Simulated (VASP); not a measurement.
Wanted: the native input for a VASP 6.6.1 run.

```
Task                   : single point
Functional             : PBE
Potentials or basis    : VASP PAW PBE potentials, release 64 (Ca_sv, H, Zr_sv, Se, Mo_sv)
Cutoff                 : 400 eV
k mesh                 : 5 × 3 × 3, shifted
Occupations            : fermi-dirac, width 0.1 eV
Spin                   : no spin polarisation
Dipole correction      : no
Further INCAR settings : ALGO = Normal; EDIFF = 1e-06; NBANDS = 46
```

The structure of Ca2Zr2MoH2Se2 (an interface model) lies in POSCAR:

```
Ca2Zr2MoH2Se2
1.0
   -3.6328710000      0.0045360000     -0.0378910000
   -0.8714520000      6.4654800000      0.0884320000
   -0.0772720000     -0.1057980000     -7.1309390000
Ca H Zr Se Mo
2 2 2 2 1
Direct
    0.3352660000      0.9710670000      0.6260070000
    0.8144780000      0.2772580000      0.8682640000
    0.2472070000      0.1528000000      0.8498610000
    0.8879660000      0.0925870000      0.6077790000
    0.4293030000      0.4404490000      0.5966230000
    0.8671750000      0.7958990000      0.8398970000
    0.0038930000      0.2897530000      0.2511950000
    0.7412120000      0.7651870000      0.2237240000
    0.4457030000      0.4656910000      0.0992250000
```

These files were run (other wordings do the same):

INCAR

```
  PREC = Accurate
  ENCUT = 400
  EDIFF = 1E-6
  ISMEAR = -1
  SIGMA = 0.1
  LREAL = F
  LASPH = T
  NELM = 120
  ALGO = Normal
  ISIF = 2
  LWAVE = F
  LCHARG = F
  GGA = PE
  NBANDS = 46
  GGA_COMPAT = F
```

KPOINTS

```
Automatic mesh
0
Gamma
  5 3 3
  0 0.5 0
```

Potentials or basis: VASP PAW PBE potentials, release 64 (Ca_sv, H, Zr_sv, Se, Mo_sv).

Launch:

```sh
$ cat potpaw_PBE.64/Ca_sv/POTCAR potpaw_PBE.64/H/POTCAR potpaw_PBE.64/Zr_sv/POTCAR potpaw_PBE.64/Se/POTCAR potpaw_PBE.64/Mo_sv/POTCAR > POTCAR
$ mpirun -np 1 vasp_std > vasp.out
```

Results of the run:

```json
{
 "Pressure": "8.9 GPa",
 "Largest force": "5.268 eV/Å",
 "Band gap on the k mesh": "zero (bands 36 and 37 overlap by 0.15 eV)"
}
```

It took 2.7 min on 1 thread of Intel Xeon 8259CL (shared host), peak memory 0.31 GiB.
